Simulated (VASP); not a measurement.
# Fe (I4/mmm) in VASP: single point with PBE+U

Aim: the single point of Fe with PBE+U.

Everything below comes from runs of VASP 6.6.1. Logs are shortened: lines on timing, memory, paths and dates and some standing lists are left out, and cuts for length are marked.

## (1) The cell of the first run

The structure is tetragonal, space group I4/mmm (No. 139). Conventional cell: a = 2.815 Å, b = 2.815 Å, c = 2.798 Å, α = 90.00°, β = 90.00°, γ = 90.00°. Fe (site symmetry 4/mmm) has 14 Fe at 2.43 to 2.82 Å within 3.2 Å.

## (2) Single point, PBE+U, collinear spin, antiferromagnetic start

INCAR

```
SYSTEM = Fe
  PREC = Accurate
  ENCUT = 600
  EDIFF = 1E-6
  ISMEAR = -1
  SIGMA = 0.1
  LREAL = .FALSE.
  LASPH = .TRUE.
  NELM = 200
  ALGO = Normal
  ISIF = 2
  LWAVE = .FALSE.
  LCHARG = .FALSE.
  ISPIN = 2
  MAGMOM = 3.25 -3.25
  LORBIT = 11
  LMAXMIX = 4
  LDAU = .TRUE.
  LDAUTYPE = 2
  LDAUL = 2
  LDAUU = 4
  LDAUJ = 0
  LDAUPRINT = 1
  GGA = PE
  NBANDS = 19
  GGA_COMPAT = .FALSE.
```

KPOINTS

```
regular mesh
0
G
  4 4 4
  0 0 0
```

POSCAR

```
Fe
1.0
    2.8152980000      0.0000000000      0.0000000000
    0.0000000000      2.8152980000      0.0000000000
    0.0000000000      0.0000000000      2.7982990000
Fe
2
Direct
    0.0000000000      0.0000000000      0.0000000000
    0.5000000000      0.5000000000      0.5000000000
```

Potentials or basis: VASP PAW PBE potentials, release 64 (Fe).

The run is started by

```console
$ cat potpaw_PBE.64/Fe/POTCAR > POTCAR
$ mpirun -np 1 vasp_std > vasp.out
```

OUTCAR:

```text
SYSTEM = Fe
   PREC = Accurate
   ENCUT = 600
   EDIFF = 1E-6
   ISMEAR = -1
   LREAL = .FALSE.
   LASPH = .TRUE.
   NELM = 200
   ISIF = 2
   ISPIN = 2
   LORBIT = 11
   GGA = PE

 ion  position               nearest neighbor table
   1  0.000  0.000  0.000-   2 2.43   2 2.43   2 2.43   2 2.43   2 2.43   2 2.43   2 2.43   2 2.43

   2  0.500  0.500  0.500-   1 2.43   1 2.43   1 2.43   1 2.43   1 2.43   1 2.43   1 2.43   1 2.43

  LATTYP: Found a simple tetragonal cell.
 ALAT       =     2.8152980000
 C/A-ratio  =     0.9939619181

  Lattice vectors:

 A1 = (   2.8152980000,   0.0000000000,   0.0000000000)
 A2 = (   0.0000000000,   2.8152980000,   0.0000000000)
 A3 = (   0.0000000000,   0.0000000000,   2.7982990000)

Analysis of symmetry for initial positions (statically):
=====================================================================
 Subroutine PRICEL returns following result:

  LATTYP: Found a body centered tetragonal cell.
 ALAT       =     2.8152980000
 C/A-ratio  =     0.9939619181
[... 12 lines left out ...]
 Subroutine GETGRP returns: Found 16 space group operations
 (whereof 16 operations were pure point group operations)
 out of a pool of 16 trial point group operations.

The static configuration has the point symmetry D_4h.

Analysis of symmetry for dynamics (positions and initial velocities):
=====================================================================
 Subroutine PRICEL returns following result:

  LATTYP: Found a body centered tetragonal cell.
 ALAT       =     2.8152980000
 C/A-ratio  =     0.9939619181
[... 12 lines left out ...]
 Subroutine GETGRP returns: Found 16 space group operations
 (whereof 16 operations were pure point group operations)
 out of a pool of 16 trial point group operations.

The dynamic configuration has the point symmetry D_4h.

Analysis of structural, dynamic, and magnetic symmetry:
=====================================================================
 Subroutine PRICEL returns following result:

  LATTYP: Found a body centered tetragonal cell.
 ALAT       =     2.8152980000
 C/A-ratio  =     0.9939619181
[... 12 lines left out ...]
 Subroutine GETGRP returns: Found 16 space group operations
 (whereof 16 operations were pure point group operations)
 out of a pool of 16 trial point group operations.

[... 195 lines left out ...]
  o =  0.8826  v =  0.0000  0.0000  0.0000  0.0000  0.0000  1.0000  0.0000  0.0000  0.0000  0.0000      0.0000  0.0000  0.0000  0.0000  0.0000  0.0000  0.0000  0.0000  0.0000  0.0000
  o =  0.8844  v =  0.0000  0.0000  0.0000  0.0000  0.0000  0.0000 -0.2208 -0.0000  0.9753  0.0000      0.0000  0.0000  0.0000  0.0000  0.0000  0.0000  0.0000  0.0000  0.0000  0.0000
  o =  0.8844  v =  0.0000  0.0000  0.0000  0.0000  0.0000  0.0000  0.9753 -0.0000  0.2208 -0.0000      0.0000  0.0000  0.0000  0.0000  0.0000  0.0000  0.0000  0.0000  0.0000  0.0000
  o =  0.9613  v =  0.0000  0.0000  0.0000  0.0000  0.0000  0.0000  0.0000  1.0000  0.0000 -0.0000      0.0000  0.0000  0.0000  0.0000  0.0000  0.0000  0.0000  0.0000  0.0000  0.0000
  o =  0.9642  v =  0.0000  0.0000  0.0000  0.0000  0.0000  0.0000 -0.0000 -0.0000  0.0000 -1.0000      0.0000  0.0000  0.0000  0.0000  0.0000  0.0000  0.0000  0.0000  0.0000  0.0000

 number of electron      16.0000014 magnetization      -0.0000000

 Free energy of the ion-electron system (eV)
  ---------------------------------------------------
  ext. energy  EPLUGINS =         0.00000000
  ---------------------------------------------------
  free energy    TOTEN  =        -8.67184201 eV

  energy without entropy =       -8.52743775  energy(sigma->0) =       -8.59963988

 E-fermi :   7.0750     XC(G=0): -13.2282

 val. band max:        7.0624411980   @ k =   0.0000   0.0000   0.0000
 cond. band min:       7.0838141246   @ k =   0.5000   0.2500   0.0000
 fundamental gap:      0.0213729265
 Fermi energy:         7.0749554304

 spin component 1

 k-point     1 :       0.0000    0.0000    0.0000
  band No.  band energies     occupation
      1      -2.3907      1.00000
      2       0.3199      1.00000
      3       0.3450      1.00000
      4       2.7429      1.00000
      5       2.7429      1.00000
      6       2.7521      1.00000
[... 372 lines left out ...]
      5       3.1152      1.00000
      6       4.6963      1.00000
[... 11 lines left out ...]
     18      18.3441      0.00000
     19      45.1743      0.00000
 Fermi energy:         7.0749554304

 spin component 2

 k-point     1 :       0.0000    0.0000    0.0000
  band No.  band energies     occupation
      1      -2.3907      1.00000
      2       0.3199      1.00000
      3       0.3450      1.00000
      4       2.7429      1.00000
      5       2.7429      1.00000
      6       2.7521      1.00000
[... 373 lines left out ...]
      6       4.6963      1.00000
[... 11 lines left out ...]
     18      18.3441      0.00000
     19      45.1831      0.00000

------------------------ aborting loop because EDIFF is reached ----------------------------------------

  FORCE on cell =-STRESS in cart. coord.  units (eV):
  Direction    XX          YY          ZZ          XY          YZ          ZX
  --------------------------------------------------------------------------------------
  -------------------------------------------------------------------------------------
  Total        4.9112169      4.9112169      4.9463040      0.0000000      0.0000000      0.0000000
  in kB      354.7781245    354.7781245    357.3127576      0.0000000      0.0000000      0.0000000
  external PRESSURE =     355.6230022 kB  Pullay stress =       0.0000000 kB

 VOLUME and BASIS-vectors are now :
 -----------------------------------------------------------------------------
  energy-cutoff  :      600.00
  volume of cell :       22.18
      direct lattice vectors                 reciprocal lattice vectors
     2.815298000  0.000000000  0.000000000     0.355202185  0.000000000  0.000000000
     0.000000000  2.815298000  0.000000000     0.000000000  0.355202185  0.000000000
     0.000000000  0.000000000  2.798299000     0.000000000  0.000000000  0.357359953

 POSITION                                       TOTAL-FORCE (eV/Angst)
 -----------------------------------------------------------------------------------
      0.00000      0.00000      0.00000        -0.000000      0.000000     -0.000000
      1.40765      1.40765      1.39915         0.000000     -0.000000      0.000000
 -----------------------------------------------------------------------------------
    total drift:                                0.000000      0.000000     -0.000000

  FREE ENERGIE OF THE ION-ELECTRON SYSTEM (eV)
  ---------------------------------------------------
  free  energy   TOTEN  =        -8.6718420059 eV

  energy  without entropy=       -8.5274377529  energy(sigma->0) =       -8.59963988

 total charge

# of ion       s       p       d       tot
------------------------------------------
    1        0.532   0.644   6.176   7.352
    2        0.532   0.644   6.176   7.352
--------------------------------------------------
tot          1.064   1.287  12.352  14.703

 magnetization (x)

# of ion       s       p       d       tot
------------------------------------------
    1        0.063   0.064   2.948   3.075
    2       -0.063  -0.064  -2.948  -3.075
--------------------------------------------------
tot          0.000   0.000   0.000   0.000
```

stdout:

```text
POSCAR found type information on POSCAR Fe
 POSCAR found :  1 types and       2 ions
 scaLAPACK will be used
 LDA part: xc-table for (Slater+PW92), standard interpolation
 POSCAR, INCAR and KPOINTS ok, starting setup
 FFT: planning ... GRIDC
 FFT: planning ... GRID_SOFT
 FFT: planning ... GRID
 WAVECAR not read
 entering main loop
```

It took 39 s on 1 thread of Intel Xeon 8481C, shared host; peak memory 0.15 GiB.

Results:

- Free energy: -8.6718 eV
- Pressure: 35.6 GPa
- Band gap on the k mesh: zero (filled and empty bands overlap)
- Net moment: 0.00 μB per cell
- Site moments: Fe +3.08, -3.08 μB
- Valence electrons inside the program's atomic spheres: Fe 7.35

Levels at points of the mesh, in eV from the Fermi level:
Spin up:
```
           k point  band 5  band 6  band 7  band 8  band 9  band 10  band 11  band 12
(0.00, 0.00, 0.00)   -4.33   -4.32   -0.01    0.02    1.10     1.11     1.11     9.18
(0.50, 0.00, 0.00)   -4.68   -4.03   -2.07   -0.67   -0.29    -0.24     0.76     2.64
(0.50, 0.50, 0.00)   -4.00   -1.87   -0.44   -0.44    0.50     0.99     0.99     2.10
(0.00, 0.00, 0.50)   -4.73   -4.01   -2.02   -0.71   -0.29    -0.29     0.75     2.75
(0.50, 0.00, 0.50)   -4.01   -1.82   -0.40   -0.38    0.49     0.98     0.99     2.18
(0.50, 0.50, 0.50)   -3.96   -2.38   -2.38   -2.37    2.15     2.26     7.37     7.39
```
Spin down:
```tsv
k point	band 5	band 6	band 7	band 8	band 9	band 10	band 11	band 12
(0.00, 0.00, 0.00)	-4.33	-4.32	-0.01	0.02	1.10	1.11	1.11	9.18
(0.50, 0.00, 0.00)	-4.68	-4.03	-2.07	-0.67	-0.29	-0.24	0.76	2.64
(0.50, 0.50, 0.00)	-4.00	-1.87	-0.44	-0.44	0.50	0.99	0.99	2.10
(0.00, 0.00, 0.50)	-4.73	-4.01	-2.02	-0.71	-0.29	-0.29	0.75	2.75
(0.50, 0.00, 0.50)	-4.01	-1.82	-0.40	-0.38	0.49	0.98	0.99	2.18
(0.50, 0.50, 0.50)	-3.96	-2.38	-2.38	-2.37	2.15	2.26	7.37	7.39
```

Eigenvalues of the final occupation matrices:
| site | spin | trace | eigenvalues |
| --- | --- | --- | --- |
| site 1 d | 1 | 4.58 | 0.88 0.88 0.88 0.96 0.96 |
| site 1 d | 2 | 1.63 | 0.24 0.26 0.37 0.37 0.38 |
| site 2 d | 1 | 1.63 | 0.24 0.26 0.37 0.37 0.38 |
| site 2 d | 2 | 4.58 | 0.88 0.88 0.88 0.96 0.96 |

Caveat: the k points lie up to 0.56 Å⁻¹ apart; the antiferromagnetic order is the one typed at the start, and another may lie lower; the U is typed as a test and isn't derived for this compound. The state reached can hang on the start; a lower one may exist.

The gap in the log of VASP goes by the Fermi energy; the results here count the filled bands.